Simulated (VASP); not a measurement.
# Cr (P6_3/mmc) in VASP: further runs

Runs on Cr. Level: PBE. Tasks: single point, relaxation of cell and atoms.

Everything below comes from runs of VASP 6.6.1. Logs are shortened: lines on timing, memory, paths and dates and some standing lists are left out, and cuts for length are marked.

### Step 1. The cell of the first run

The structure is hexagonal, space group P6_3/mmc (No. 194). The conventional cell has a = 3.803 Å, b = 3.803 Å, c = 4.428 Å, α = 90.00°, β = 90.00°, γ = 120.00°. Within 2.9 Å of Cr (site symmetry -6m2) lie 5 Cr at 2.20 to 2.21 Å. Cr (site symmetry -6m2) has 3 Cr at 2.20 Å within 2.9 Å.

### Step 2. Single point, PBE

The input, INCAR:

```
PREC = Accurate ; ENCUT = 520
EDIFF = 1E-6 ; ISMEAR = 0
SIGMA = 0.1 ; LREAL = F
LASPH = T ; NELM = 100
ALGO = Normal ; ISIF = 2
LWAVE = F ; LCHARG = T
GGA = PE ; LELF = T
LVHAR = T ; NBANDS = 32
```

The input, KPOINTS:

```
Automatic mesh
0
Gamma
  6 6 2
```

The input, POSCAR:

```
Cr
1.0
    3.8034697405      0.0000000000      0.0000000000
   -1.9017348703      3.2939014178      0.0000000000
    0.0000000000      0.0000000000      4.4275574967
Cr
4
Direct
    0.0000000000      0.0000000000      0.2500000000
    0.0000000000      0.0000000000      0.7500000000
    0.3333333333      0.6666666667      0.7500000000
    0.6666666667      0.3333333333      0.2500000000
```

Potentials or basis: VASP PAW PBE potentials, release 64 (Cr_pv).

Started as:

```bash
$ cat potpaw_PBE.64/Cr_pv/POTCAR > POTCAR
$ mpirun -np 1 vasp_std > vasp.out
```

OUTCAR:

```text
PREC = Accurate
   ENCUT = 520
   EDIFF = 1E-6
   ISMEAR = 0
   LREAL = F
   LASPH = T
   NELM = 100
   ISIF = 2
   GGA = PE

 ion  position               nearest neighbor table
   1  0.000  0.000  0.250-   4 2.20   4 2.20   4 2.20   2 2.21   2 2.21   3 3.12   3 3.12   3 3.12
                             3 3.12   3 3.12   3 3.12
   2  0.000  0.000  0.750-   3 2.20   3 2.20   3 2.20   1 2.21   1 2.21   4 3.12   4 3.12   4 3.12
                             4 3.12   4 3.12   4 3.12
   3  0.333  0.667  0.750-   2 2.20   2 2.20   2 2.20   4 3.12   4 3.12   4 3.12   4 3.12   1 3.12
                             1 3.12   1 3.12   1 3.12   1 3.12   1 3.12   4 3.12   4 3.12
   4  0.667  0.333  0.250-   1 2.20   1 2.20   1 2.20   3 3.12   3 3.12   3 3.12   3 3.12   2 3.12
                             2 3.12   2 3.12   2 3.12   2 3.12   2 3.12   3 3.12   3 3.12

  LATTYP: Found a hexagonal cell.
 ALAT       =     3.8034697405
 C/A-ratio  =     1.1640837968

  Lattice vectors:

 A1 = (   3.8034697405,   0.0000000000,   0.0000000000)
 A2 = (  -1.9017348703,   3.2939014178,   0.0000000000)
 A3 = (   0.0000000000,   0.0000000000,   4.4275574967)

Analysis of symmetry for initial positions (statically):
=====================================================================
 Subroutine PRICEL returns:
 Original cell was already a primitive cell.

 Routine SETGRP: Setting up the symmetry group for a
 hexagonal supercell.

 Subroutine GETGRP returns: Found 24 space group operations
 (whereof 12 operations were pure point group operations)
 out of a pool of 24 trial point group operations.

The static configuration has the point symmetry D_3d.
 The point group associated with its full space group is D_6h.

Analysis of symmetry for dynamics (positions and initial velocities):
=====================================================================
 Subroutine PRICEL returns:
 Original cell was already a primitive cell.

 Routine SETGRP: Setting up the symmetry group for a
 hexagonal supercell.

 Subroutine GETGRP returns: Found 24 space group operations
 (whereof 12 operations were pure point group operations)
 out of a pool of 24 trial point group operations.

The dynamic configuration has the point symmetry D_3d.
 The point group associated with its full space group is D_6h.

 Subroutine INISYM returns: Found 24 space group operations
 (whereof 12 operations are pure point group operations),
 and found     1 'primitive' translations

----------------------------------------------------------------------------------------

                                     Primitive cell

  volume of cell :      55.4696

  direct lattice vectors                    reciprocal lattice vectors
     3.803469741  0.000000000  0.000000000     0.262917827  0.151795678  0.000000000
    -1.901734870  3.293901418  0.000000000     0.000000000  0.303591357  0.000000000
     0.000000000  0.000000000  4.427557497     0.000000000  0.000000000  0.225858162

  length of vectors
     3.803469741  3.803469741  4.427557497     0.303591357  0.303591357  0.225858162

  position of ions in fractional coordinates (direct lattice)
     0.000000000  0.000000000  0.250000000
     0.000000000  0.000000000  0.750000000
     0.333333333  0.666666667  0.750000000
     0.666666667  0.333333333  0.250000000

  ion indices of the primitive-cell ions
   primitive index   ion index
                 1           1
                 2           2
                 3           3
                 4           4

----------------------------------------------------------------------------------------

 KPOINTS: Automatic mesh

Automatic generation of k-mesh.
 Grid dimensions read from file:
 generate k-points for:    6    6    2

 Generating k-lattice:

  Cartesian coordinates                     Fractional coordinates (reciprocal lattice)
     0.043819638  0.025299280  0.000000000     0.166666667  0.000000000  0.000000000
     0.000000000  0.050598559  0.000000000     0.000000000  0.166666667  0.000000000
     0.000000000  0.000000000  0.112929081     0.000000000  0.000000000  0.500000000

  Length of vectors
     0.050598559  0.050598559  0.112929081

  Shift w.r.t. Gamma in fractional coordinates (k-lattice)
     0.000000000  0.000000000  0.000000000

 Subroutine IBZKPT returns following result:
 ===========================================

 Found     14 irreducible k-points:

 Following reciprocal coordinates:
            Coordinates               Weight
  0.000000  0.000000  0.000000      1.000000
  0.166667 -0.000000  0.000000      6.000000
  0.333333 -0.000000  0.000000      6.000000
  0.500000  0.000000  0.000000      3.000000
  0.166667  0.166667  0.000000      6.000000
  0.333333  0.166667  0.000000     12.000000
  0.333333  0.333333  0.000000      2.000000
  0.000000  0.000000  0.500000      1.000000
  0.166667 -0.000000  0.500000      6.000000
  0.333333 -0.000000  0.500000      6.000000
  0.500000  0.000000  0.500000      3.000000
  0.166667  0.166667  0.500000      6.000000
  0.333333  0.166667  0.500000     12.000000
  0.333333  0.333333  0.500000      2.000000
   k-points           NKPTS =     14   k-points in BZ     NKDIM =     14   number of bands    NBANDS=     32
   number of dos      NEDOS =    301   number of ions     NIONS =      4
   total plane-waves  NPLWV =  28224
   dimension x,y,z NGX =    28 NGY =   28 NGZ =   36
   dimension x,y,z NGXF=    56 NGYF=   56 NGZF=   72
   ions per type =               4
   NGX,Y,Z   is equivalent  to a cutoff of  12.24, 12.24, 13.52 a.u.
   NGXF,Y,Z  is equivalent  to a cutoff of  24.48, 24.48, 27.03 a.u.
 SYSTEM =  unknown system
   PREC   = accura    normal or accurate (medium, high low for compatibility)
   ISTART =      0    job   : 0-new  1-cont  2-samecut
   ICHARG =      2    charge: 1-file 2-atom 10-const
   ISPIN  =      1    spin polarized calculation?
   LNONCOLLINEAR =      F non collinear calculations
   LSORBIT =      F    spin-orbit coupling
   LASPH  =      T    aspherical Exc in radial PAW
   ENCUT  =  520.0 eV  38.22 Ry    6.18 a.u.   7.07  7.07  8.23*2*pi/ulx,y,z
   NELM   =    100;   NELMIN=  2; NELMDL= -5     # of ELM steps
   EDIFF  = 0.1E-05   stopping-criterion for ELM
   LREAL  =      F    real-space projection
   EDIFFG = 0.1E-04   stopping-criterion for IOM
   NSW    =      0    number of steps for IOM
   IBRION =     -1    ionic relax: 0-MD 1-quasi-New 2-CG
   NFREE  =      0    steps in history (QN), initial steepest desc. (CG)
   ISIF   =      2    stress and relaxation
   ISYM   =      2    0-nonsym 1-usesym 2-fastsym
   POTIM  = 0.5000    time-step for ionic-motion
   TEBEG  =    0.0;   TEEND  =   0.0 temperature during run
   PSTRESS=    0.0 pullay stress
   NELECT =      48.0000    total number of electrons
   NUPDOWN=      -1.0000    fix difference up-down
   EMIN   =  10.00;   EMAX   =-10.00  energy-range for DOS
   EFERMI =   0.00;   METHOD = LEGACY
   ISMEAR =     0;   SIGMA  =   0.10  broadening in eV -4-tet -1-fermi 0-gaus
   EFERMI_NEDOS =   21; number of points for ismear=-14 and -15
   IALGO  =     38    algorithm
   IMIX   =      4    mixing-type and parameters
     AMIX     =   0.40;   BMIX     =  1.00
     AMIX_MAG =   1.60;   BMIX_MAG =  1.00
  volume/ion in A,a.u.               =      13.87        93.58
  Fermi-wavevector in a.u.,A,eV,Ry     =   1.560044  2.948057 33.113027  2.433739
  Thomas-Fermi vector in A             =   2.663314
   LORBIT       =      0    0 simple, 1 ext, 2 COOP (PROOUT), +10 PAW based schemes
   GGA     = PE    functional components
   LHFCALC =     F    Hartree Fock is set to
   AEXX    =    0.0000 exact exchange contribution
   IVDW    =     0    specifies the selected vdW correction
   LEPSILON=     F    determine dielectric tensor
   LRPA    =     F    only Hartree local field effects (RPA)
 non-spin polarized calculation
 Gauss-broadening in eV      SIGMA  =   0.10
  energy-cutoff  :      520.00
  volume of cell :       55.47
 maximum number of plane-waves:      1515
   NGX = 15   NGY = 15   NGZ = 17

 number of electron      48.0000017 magnetization

 Free energy of the ion-electron system (eV)
  ---------------------------------------------------
  ext. energy  EPLUGINS =         0.00000000
  ---------------------------------------------------
  free energy    TOTEN  =       -33.78956937 eV

  energy without entropy =      -33.77541545  energy(sigma->0) =      -33.78249241

 E-fermi :   8.3451     XC(G=0): -12.4065

 val. band max:        8.3376348542   @ k =   0.1667   0.1667   0.0000
 cond. band min:       8.3683451907   @ k =   0.3333  -0.0000   0.0000
 fundamental gap:      0.0307103365
 Fermi energy:         8.3451432135

 k-point     1 :       0.0000    0.0000    0.0000
  band No.  band energies     occupation
      1     -35.2460      2.00000
      2     -34.8711      2.00000
      3     -34.8711      2.00000
      4     -34.7783      2.00000
      5     -34.7783      2.00000
      6     -34.5317      2.00000
[... 24 lines left out ...]
     31      10.0950      0.00000
     32      10.7827      0.00000

 k-point     2 :       0.1667   -0.0000    0.0000
  band No.  band energies     occupation
      1     -35.2339      2.00000
      2     -34.9055      2.00000
      3     -34.8290      2.00000
      4     -34.7931      2.00000
      5     -34.7212      2.00000
      6     -34.5394      2.00000
[... 24 lines left out ...]
     31      10.7157      0.00000
     32      10.8924      0.00000
[... 383 lines left out ...]
     31      10.6177      0.00000
     32      10.6177      0.00000

 k-point    14 :       0.3333    0.3333    0.5000
  band No.  band energies     occupation
      1     -34.9729      2.00000
      2     -34.9729      2.00000
      3     -34.5437      2.00000
      4     -34.5437      2.00000
      5     -34.4525      2.00000
      6     -34.4525      2.00000
[... 24 lines left out ...]
     31      11.3654      0.00000
     32      11.3654      0.00000

------------------------ aborting loop because EDIFF is reached ----------------------------------------

  FORCE on cell =-STRESS in cart. coord.  units (eV):
  Direction    XX          YY          ZZ          XY          YZ          ZX
  --------------------------------------------------------------------------------------
  -------------------------------------------------------------------------------------
  Total        0.0755692      0.0755692      0.0101234     -0.0000000      0.0000000      0.0000000
  in kB        2.1827334      2.1827334      0.2924026     -0.0000000      0.0000000      0.0000000
  external PRESSURE =       1.5526231 kB  Pullay stress =       0.0000000 kB

 VOLUME and BASIS-vectors are now :
 -----------------------------------------------------------------------------
  energy-cutoff  :      520.00
  volume of cell :       55.47
      direct lattice vectors                 reciprocal lattice vectors
     3.803469741  0.000000000  0.000000000     0.262917827  0.151795678  0.000000000
    -1.901734870  3.293901418  0.000000000     0.000000000  0.303591357  0.000000000
     0.000000000  0.000000000  4.427557497     0.000000000  0.000000000  0.225858162

 POSITION                                       TOTAL-FORCE (eV/Angst)
 -----------------------------------------------------------------------------------
      0.00000      0.00000      1.10689        -0.000000      0.000000     -0.000000
      0.00000      0.00000      3.32067         0.000000      0.000000     -0.000000
     -0.00000      2.19593      3.32067         0.000000     -0.000000      0.000000
      1.90173      1.09797      1.10689        -0.000000      0.000000      0.000000
 -----------------------------------------------------------------------------------
    total drift:                                0.000000     -0.000000      0.000000

  FREE ENERGIE OF THE ION-ELECTRON SYSTEM (eV)
  ---------------------------------------------------
  free  energy   TOTEN  =       -33.7895693748 eV

  energy  without entropy=      -33.7754154511  energy(sigma->0) =      -33.78249241
```

Wall time 30 s (1 thread of Intel Xeon Platinum 8259CL at 2.50GHz (Skylake/Cascade Lake), shared host); peak memory 0.17 GiB.

Results:

- Free energy: -33.7896 eV
- Pressure: 0.2 GPa
- Band gap on the k mesh: zero (band 24 reaches 8.40 eV, above the bottom of band 25 at 8.19 eV)

Levels at points of the mesh, in eV from the Fermi level:
```csv
k point,band 22,band 23,band 24,band 25,band 26,band 27
"(0.00, 0.00, 0.00)",-0.67,-0.67,0.05,0.05,0.51,0.51
"(0.50, 0.00, 0.00)",-1.20,-0.68,-0.49,0.54,1.11,1.32
"(0.00, 0.00, 0.50)",-0.37,-0.37,-0.37,0.43,0.43,0.43
"(0.50, 0.00, 0.50)",-1.38,-0.87,-0.87,0.33,0.33,1.86
```

Caveat: the k points lie up to 0.71 Å⁻¹ apart; the run has no spin polarisation. Spin polarisation is off, so any magnetic state and its effect on volume and gap are missing.

### Step 3. Single point, PBE

This run uses another cell than the first one, of 13.83 Å³/atom, 0.998 times its volume.

The input, INCAR:

```
PREC = Accurate
ENCUT = 520
EDIFF = 1E-6
ISMEAR = 0
SIGMA = 0.1
LREAL = False
LASPH = True
NELM = 80
ALGO = Normal
ISIF = 2
LWAVE = False
LCHARG = True
GGA = PE
LELF = True
LVHAR = True
NBANDS = 32
```

The input, KPOINTS:

```
regular mesh
0
Gamma
  6 6 4
```

The input, POSCAR:

```
Cr
1.0
    3.8172216440      0.0000000000      0.0000000000
   -1.9086108220      3.3058109156      0.0000000000
    0.0000000000      0.0000000000      4.3853875339
Cr
4
Direct
    0.0000000000      0.0000000000      0.2500000000
    0.0000000000      0.0000000000      0.7500000000
    0.3333333333      0.6666666667      0.7500000000
    0.6666666667      0.3333333333      0.2500000000
```

Potentials or basis: VASP PAW PBE potentials, release 64 (Cr_pv).

Started as:

```bash
$ cat potpaw_PBE.64/Cr_pv/POTCAR > POTCAR
$ mpirun -np 1 vasp_std > vasp.out
```

Run time: 38 s. Hardware: 1 thread of Intel Xeon Platinum 8259CL at 2.50GHz (Skylake/Cascade Lake), shared host; peak memory 0.18 GiB.

Results (log left out):

```yaml
Free_energy: -33.8771 eV
Pressure: 0.1 GPa
Band_gap_on_the_k_mesh: zero (band 24 reaches 8.39 eV, above the bottom of band 25 at 7.90 eV)
```

Stress tensor (GPa, compression positive):
```
0.16 0.00 0.00
0.00 0.16 0.00
0.00 0.00 0.04
```

Levels at points of the mesh, in eV from the Fermi level:
```csv
k point,band 21,band 22,band 23,band 24,band 25,band 26,band 27,band 28
"(0.00, 0.00, 0.00)",-0.62,-0.58,-0.58,0.13,0.13,0.64,0.64,0.72
"(0.50, 0.00, 0.00)",-1.15,-1.09,-0.59,-0.36,0.69,1.18,1.37,2.41
"(0.00, 0.00, 0.50)",-0.29,-0.29,-0.29,-0.29,0.54,0.54,0.54,0.54
"(0.50, 0.00, 0.50)",-1.28,-1.28,-0.73,-0.73,0.45,0.45,1.95,1.95
```

Caveat: the run has no spin polarisation. Spin polarisation is off, so any magnetic state and its effect on volume and gap are missing.

[end of part 1 of 2]
